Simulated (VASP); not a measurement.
# Ni in VASP: single point with LDA

Aim: the single point of Ni with LDA.

Everything below comes from runs of VASP 6.6.1. Logs are shortened: lines on timing, memory, paths and dates and some standing lists are left out, and cuts for length are marked.

## 1. The cell of the first run

The cell holds a slab with vacuum, 5 atoms: a = 2.422 Å, b = 3.425 Å, c = 20.844 Å, α = 90.00°, β = 90.00°, γ = 90.00°.

## 2. Single point, LDA, collinear spin, ferromagnetic start

The input, INCAR:

```
SYSTEM = Ni
PREC = Accurate
ENCUT = 520
EDIFF = 1E-7
ISMEAR = -1
SIGMA = 0.1
LREAL = .FALSE.
LASPH = .TRUE.
NELM = 150
ALGO = Normal
ISIF = 2
LWAVE = .FALSE.
LCHARG = .FALSE.
ISPIN = 2
MAGMOM = 1 1 1 1 1
LORBIT = 11
LMAXMIX = 4
LDIPOL = .TRUE.
IDIPOL = 3
DIPOL = 0.5 0.5 0.500
GGA = CA
NBANDS = 37
```

The input, KPOINTS:

```
Automatic mesh
0
G
  15 11 1
  0 0 0
```

The input, POSCAR:

```
Ni
1.0
    2.4218354203      0.0000000000      0.0000000000
    0.0000000000      3.4249924972      0.0000000000
    0.0000000000      0.0000000000     20.8437000000
Ni
5
Direct
    0.0000000000      0.0000000000      0.3882687649
    0.5000000000      0.5000000000      0.4398887127
    0.0000000000      0.0000000000      0.5000000263
    0.5000000000      0.5000000000      0.5601112930
    0.0000000000      0.0000000000      0.6117312030
```

Potentials or basis: VASP PAW LDA potentials, release 64 (Ni).

On the command line:

```bash
$ cat potpaw_LDA.64/Ni/POTCAR > POTCAR
$ mpirun -np 1 vasp_std > vasp.out
```

OUTCAR:

```text
SYSTEM = Ni
   PREC = Accurate
   ENCUT = 520
   EDIFF = 1E-7
   ISMEAR = -1
   LREAL = .FALSE.
   LASPH = .TRUE.
   NELM = 150
   ISIF = 2
   ISPIN = 2
   LORBIT = 11
   GGA = CA

 ion  position               nearest neighbor table
   1  0.000  0.000  0.388-   3 2.33   2 2.36   2 2.36   2 2.36   2 2.36
   2  0.500  0.500  0.440-   1 2.36   1 2.36   1 2.36   1 2.36   3 2.44   3 2.44   3 2.44   3 2.44
                             4 2.51
   3  0.000  0.000  0.500-   5 2.33   1 2.33   4 2.44   4 2.44   4 2.44   4 2.44   2 2.44   2 2.44
                             2 2.44   2 2.44
   4  0.500  0.500  0.560-   5 2.36   5 2.36   5 2.36   5 2.36   3 2.44   3 2.44   3 2.44   3 2.44
                             2 2.51
   5  0.000  0.000  0.612-   3 2.33   4 2.36   4 2.36   4 2.36   4 2.36

  LATTYP: Found a simple orthorhombic cell.
 ALAT       =     2.4218354203
 B/A-ratio  =     1.4142135624
 C/A-ratio  =     8.6065716214

  Lattice vectors:

 A1 = (   2.4218354203,   0.0000000000,   0.0000000000)
 A2 = (   0.0000000000,   3.4249924972,   0.0000000000)
 A3 = (   0.0000000000,   0.0000000000,  20.8437000000)

Analysis of symmetry for initial positions (statically):
=====================================================================
 Subroutine PRICEL returns:
 Original cell was already a primitive cell.

 Routine SETGRP: Setting up the symmetry group for a
 simple orthorhombic supercell.

 Subroutine GETGRP returns: Found  8 space group operations
 (whereof  8 operations were pure point group operations)
 out of a pool of  8 trial point group operations.

The static configuration has the point symmetry D_2h.

Analysis of symmetry for dynamics (positions and initial velocities):
=====================================================================
 Subroutine PRICEL returns:
 Original cell was already a primitive cell.

 Routine SETGRP: Setting up the symmetry group for a
 simple orthorhombic supercell.

 Subroutine GETGRP returns: Found  8 space group operations
 (whereof  8 operations were pure point group operations)
 out of a pool of  8 trial point group operations.

The dynamic configuration has the point symmetry D_2h.

Analysis of structural, dynamic, and magnetic symmetry:
=====================================================================
 Subroutine PRICEL returns:
 Original cell was already a primitive cell.

 Routine SETGRP: Setting up the symmetry group for a
 simple orthorhombic supercell.

 Subroutine GETGRP returns: Found  8 space group operations
 (whereof  8 operations were pure point group operations)
 out of a pool of  8 trial point group operations.

The overall configuration has the point symmetry D_2h.

 Subroutine INISYM returns: Found  8 space group operations
 (whereof  8 operations are pure point group operations),
 and found     1 'primitive' translations

----------------------------------------------------------------------------------------

                                     Primitive cell

  volume of cell :     172.8937

  direct lattice vectors                    reciprocal lattice vectors
     2.421835420  0.000000000  0.000000000     0.412909974  0.000000000  0.000000000
     0.000000000  3.424992497  0.000000000     0.000000000  0.291971443  0.000000000
     0.000000000  0.000000000 20.843700000     0.000000000  0.000000000  0.047976127

  length of vectors
     2.421835420  3.424992497 20.843700000     0.412909974  0.291971443  0.047976127

  position of ions in fractional coordinates (direct lattice)
     0.000000000  0.000000000  0.388268765
     0.500000000  0.500000000  0.439888713
     0.000000000  0.000000000  0.500000026
     0.500000000  0.500000000  0.560111293
     0.000000000  0.000000000  0.611731203

  ion indices of the primitive-cell ions
   primitive index   ion index
                 1           1
                 2           2
                 3           3
                 4           4
                 5           5

----------------------------------------------------------------------------------------
[... 51 lines left out ...]
 [... further k-points ...]
   k-points           NKPTS =     48   k-points in BZ     NKDIM =     48   number of bands    NBANDS=     37
   number of dos      NEDOS =    301   number of ions     NIONS =      5
   total plane-waves  NPLWV =  80640
   dimension x,y,z NGX =    18 NGY =   28 NGZ =  160
   dimension x,y,z NGXF=    36 NGYF=   56 NGZF=  320
   ions per type =               5
   NGX,Y,Z   is equivalent  to a cutoff of  12.36, 13.59, 12.76 a.u.
   NGXF,Y,Z  is equivalent  to a cutoff of  24.71, 27.18, 25.52 a.u.
 SYSTEM =  Ni
   PREC   = accura    normal or accurate (medium, high low for compatibility)
   ISTART =      0    job   : 0-new  1-cont  2-samecut
   ICHARG =      2    charge: 1-file 2-atom 10-const
   ISPIN  =      2    spin polarized calculation?
   LNONCOLLINEAR =      F non collinear calculations
   LSORBIT =      F    spin-orbit coupling
   LASPH  =      T    aspherical Exc in radial PAW
   ENCUT  =  520.0 eV  38.22 Ry    6.18 a.u.   4.50  6.37 38.76*2*pi/ulx,y,z
   NELM   =    150;   NELMIN=  2; NELMDL= -5     # of ELM steps
   EDIFF  = 0.1E-06   stopping-criterion for ELM
   LREAL  =      F    real-space projection
   EDIFFG = 0.1E-05   stopping-criterion for IOM
   NSW    =      0    number of steps for IOM
   IBRION =     -1    ionic relax: 0-MD 1-quasi-New 2-CG
   NFREE  =      0    steps in history (QN), initial steepest desc. (CG)
   ISIF   =      2    stress and relaxation
   ISYM   =      2    0-nonsym 1-usesym 2-fastsym
   POTIM  = 0.5000    time-step for ionic-motion
   TEBEG  =    0.0;   TEEND  =   0.0 temperature during run
   PSTRESS=    0.0 pullay stress
   NELECT =      50.0000    total number of electrons
   NUPDOWN=      -1.0000    fix difference up-down
   EMIN   =  10.00;   EMAX   =-10.00  energy-range for DOS
   EFERMI =   0.00;   METHOD = LEGACY
   ISMEAR =    -1;   SIGMA  =   0.10  broadening in eV -4-tet -1-fermi 0-gaus
   EFERMI_NEDOS =   21; number of points for ismear=-14 and -15
   IALGO  =     38    algorithm
   IMIX   =      4    mixing-type and parameters
     AMIX     =   0.40;   BMIX     =  1.00
     AMIX_MAG =   1.60;   BMIX_MAG =  1.00
  volume/ion in A,a.u.               =      34.58       233.35
  Fermi-wavevector in a.u.,A,eV,Ry     =   1.082609  2.045835 15.946616  1.172043
  Thomas-Fermi vector in A             =   2.218655
   LORBIT       =     11    0 simple, 1 ext, 2 COOP (PROOUT), +10 PAW based schemes
   GGA     = CA    functional components
   LHFCALC =     F    Hartree Fock is set to
   AEXX    =    0.0000 exact exchange contribution
   IVDW    =     0    specifies the selected vdW correction
   LEPSILON=     F    determine dielectric tensor
   LRPA    =     F    only Hartree local field effects (RPA)
 spin polarized calculation
  energy-cutoff  :      520.00
  volume of cell :      172.89
 maximum number of plane-waves:      4706
 NGX is ok and might be reduce to    18

 dipolmoment           0.000000      0.000000      0.000000 electrons x Angstroem

 number of electron      49.9999987 magnetization       3.1724847

 dipolmoment           0.000000      0.000000     -0.000000 electrons x Angstroem

 Free energy of the ion-electron system (eV)
  ---------------------------------------------------
  ext. energy  EPLUGINS =         0.00000000
  ---------------------------------------------------
  free energy    TOTEN  =       -30.01093051 eV

  energy without entropy =      -29.71283216  energy(sigma->0) =      -29.86188134

 E-fermi :  -0.4929     XC(G=0):  -5.1117

 val. band max:       -0.4948340080   @ k =   0.0667   0.4545   0.0000
 cond. band min:      -0.4895018217   @ k =   0.0667   0.2727   0.0000
 fundamental gap:      0.0053321863
 Fermi energy:        -0.4928966423

 spin component 1

 k-point     1 :       0.0000    0.0000    0.0000
  band No.  band energies     occupation
      1      -9.2190      1.00000
      2      -7.1161      1.00000
      3      -5.2528      1.00000
      4      -4.8973      1.00000
      5      -4.5367      1.00000
      6      -4.4257      1.00000
[... 949 lines left out ...]
     36       9.9414      0.00000
     37      10.1192      0.00000

 [... further k-points ...]

 spin component 2

 k-point     1 :       0.0000    0.0000    0.0000
  band No.  band energies     occupation
      1      -9.1631      1.00000
      2      -7.0353      1.00000
      3      -4.8819      1.00000
      4      -4.5265      1.00000
      5      -4.0647      1.00000
      6      -4.0237      1.00000
[... 949 lines left out ...]
     36      10.1397      0.00000
     37      10.3453      0.00000

 [... further k-points ...]

------------------------ aborting loop because EDIFF is reached ----------------------------------------

 vacuum level on the upper side and lower side of the slab       (xc-potential included)        -0.008        -0.008

  FORCE on cell =-STRESS in cart. coord.  units (eV):
  Direction    XX          YY          ZZ          XY          YZ          ZX
  --------------------------------------------------------------------------------------
  -------------------------------------------------------------------------------------
  Total       -2.5761218     -2.0216292     -0.0778633      0.0000000      0.0000000      0.0000000
  in kB      -23.8725006    -18.7341078     -0.7215469      0.0000000      0.0000000      0.0000000
  external PRESSURE =     -14.4427184 kB  Pullay stress =       0.0000000 kB

 VOLUME and BASIS-vectors are now :
 -----------------------------------------------------------------------------
  energy-cutoff  :      520.00
  volume of cell :      172.89
      direct lattice vectors                 reciprocal lattice vectors
     2.421835420  0.000000000  0.000000000     0.412909974  0.000000000  0.000000000
     0.000000000  3.424992497  0.000000000     0.000000000  0.291971443  0.000000000
     0.000000000  0.000000000 20.843700000     0.000000000  0.000000000  0.047976127

 POSITION                                       TOTAL-FORCE (eV/Angst)
 -----------------------------------------------------------------------------------
      0.00000      0.00000      8.09296         0.000000     -0.000000      0.005888
      1.21092      1.71250      9.16891         0.000000      0.000000      0.017540
      0.00000      0.00000     10.42185         0.000000      0.000000     -0.000000
      1.21092      1.71250     11.67479         0.000000      0.000000     -0.017540
      0.00000      0.00000     12.75074        -0.000000      0.000000     -0.005888
 -----------------------------------------------------------------------------------
    total drift:                                0.000000      0.000000     -0.000053

  FREE ENERGIE OF THE ION-ELECTRON SYSTEM (eV)
  ---------------------------------------------------
  free  energy   TOTEN  =       -30.0109305136 eV

  energy  without entropy=      -29.7128321601  energy(sigma->0) =      -29.86188134

 vacuum level on the upper side and lower side of the slab         4.451         4.451

 total charge

# of ion       s       p       d       tot
------------------------------------------
    1        0.515   0.377   8.367   9.259
    2        0.536   0.544   8.359   9.439
    3        0.534   0.566   8.376   9.475
    4        0.536   0.544   8.359   9.439
    5        0.515   0.377   8.367   9.259
--------------------------------------------------
tot          2.636   2.409  41.828  46.872

 magnetization (x)

# of ion       s       p       d       tot
------------------------------------------
    1       -0.001  -0.008   0.704   0.695
    2       -0.005  -0.018   0.600   0.577
    3       -0.005  -0.016   0.623   0.602
    4       -0.005  -0.018   0.600   0.577
    5       -0.001  -0.008   0.704   0.695
--------------------------------------------------
tot         -0.017  -0.069   3.232   3.146
```

Wall time 29 min (1 thread of Oxide Virtual Turin-like, shared host); peak memory 0.48 GiB.

What came out:

```
Free energy                                           : -30.0109 eV
Largest force                                         : 0.018 eV/Å
Net moment                                            : 3.17 μB per cell
Site moments                                          : Ni +0.69, +0.58, +0.60 (each value once) μB
Valence electrons inside the program's atomic spheres : Ni 9.26, 9.44, 9.47 (each value once)
```

Forces on the atoms (eV/Å):
```
Ni   0.000  0.000  0.006
Ni   0.000  0.000  0.018
Ni   0.000  0.000  0.000
Ni   0.000  0.000 -0.018
Ni   0.000  0.000 -0.006
```
